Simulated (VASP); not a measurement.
Wanted: the native input for a VASP 6.6.1 run.

```
Task                   : single point
Functional             : PBEsol
Dispersion             : D4
Potentials or basis    : VASP PAW PBE potentials, release 64 (Nb_sv)
Cutoff                 : 500 eV
k mesh                 : 18 × 18 × 18
Occupations            : gaussian, width 0.1 eV
Spin                   : no spin polarisation
Dipole correction      : no
Further INCAR settings : ALGO = Normal; EDIFF = 1e-06; NBANDS = 12
```

The structure of Nb lies in POSCAR:

```
Nb
1.0
   -1.6309549149      1.6309549149      1.6309549149
    1.6309549149     -1.6309549149      1.6309549149
    1.6309549149      1.6309549149     -1.6309549149
Nb
1
Direct
    0.0000000000      0.0000000000      0.0000000000
```

One way to write it, as run:

INCAR

```
SYSTEM = Nb
PREC     = Accurate       ! precision mode
ENCUT    = 500            ! plane-wave cutoff, eV
EDIFF    = 1E-6           ! SCF threshold, eV
ISMEAR   = 0              ! smearing method
SIGMA    = 0.1            ! smearing width, eV
LREAL    = .False.        ! projectors in reciprocal space
LASPH    = .True.         ! aspherical terms in the spheres
NELM     = 120            ! most SCF steps
ALGO     = Normal         ! electronic algorithm
ISIF     = 2              ! what is computed and relaxed
LWAVE    = .False.        ! write WAVECAR
LCHARG   = .False.        ! write CHGCAR
GGA      = PS             ! functional
IVDW     = 13             ! dispersion correction
NBANDS   = 12             ! bands
GGA_COMPAT= .False.
```

KPOINTS

```
regular mesh
0
Gamma
  18 18 18
  0 0 0
```

Potentials or basis: VASP PAW PBE potentials, release 64 (Nb_sv).

Command:

```sh
$ cat potpaw_PBE.64/Nb_sv/POTCAR > POTCAR
$ mpirun -np 1 vasp_std > vasp.out
```

Results of the run:

```json
{
  "Pressure": "-0.4 GPa",
  "Band gap on the k mesh": "zero (an odd number of electrons rules out a gap without spin polarisation)",
  "Dispersion energy per atom": "-0.202 eV"
}
```

Caveat: the PAW data sets were made with another functional, which shifts forces and pressure a little.

It took 30 s on 1 thread of Intel Xeon 8481C, on a shared host, peak memory 0.17 GiB.
